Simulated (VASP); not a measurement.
Set up this calculation in VASP 6.6.1, as the native input.

```
Task                   : single point
Functional             : PBE
Potentials or basis    : VASP PAW PBE potentials, release 64 (Er_3, Al, F), 4f in core
Cutoff                 : 600 eV
k mesh                 : 6 × 6 × 4
Occupations            : gaussian, width 0.1 eV
Spin                   : no spin polarisation
Dipole correction      : no
Further INCAR settings : ALGO = Normal; EDIFF = 1e-06; NBANDS = 21
```

The structure of ErAlF2 lies in POSCAR:

```
ErAlF2
1.0
    3.4914876434      0.0000000000      0.0000000000
    0.0000000000      3.4914876434      0.0000000000
    0.0000000000      0.0000000000      7.0151955797
Er Al F
1 1 2
Direct
    0.0000000000      0.0000000000      0.0000000000
    0.5000000000      0.5000000000      0.5000000000
    0.0000000000      0.0000000000      0.2974944687
    0.0000000000      0.0000000000      0.7025055313
```

The cell was generated, and may not be a known phase.

These files were run (other wordings do the same):

INCAR

```
ALGO = Normal
EDIFF = 1E-6
ENCUT = 600
GGA = PE
GGA_COMPAT = F
ISIF = 2
ISMEAR = 0
LASPH = T
LCHARG = T
LELF = T
LMAXMIX = 6
LREAL = F
LVHAR = T
LWAVE = F
NBANDS = 21
NELM = 200
PREC = Accurate
SIGMA = 0.1
```

KPOINTS

```
k-points
0
Gamma
  6 6 4
```

Potentials or basis: VASP PAW PBE potentials, release 64 (Er_3, Al, F), 4f in core.

Launch:

```bash
$ cat potpaw_PBE.64/Er_3/POTCAR potpaw_PBE.64/Al/POTCAR potpaw_PBE.64/F/POTCAR > POTCAR
$ mpirun -np 1 vasp_std > vasp.out
```

It gave:

| Quantity | Value |
| --- | --- |
| Pressure | 0.6 GPa |
| Largest force | 0.233 eV/Å |
| Band gap on the k mesh | zero (bands 13 and 14 overlap by 0.06 eV) |

Caveat: spin-orbit coupling is left out, which moves the levels of the heavy elements; the 4f electrons are frozen in the core, so they carry no moment and show no levels; the run has no spin polarisation.

Run time: 37 s on 1 thread of Intel(R) Xeon(R) 6975P-C (Granite Rapids), on a shared host, peak memory 0.24 GiB.
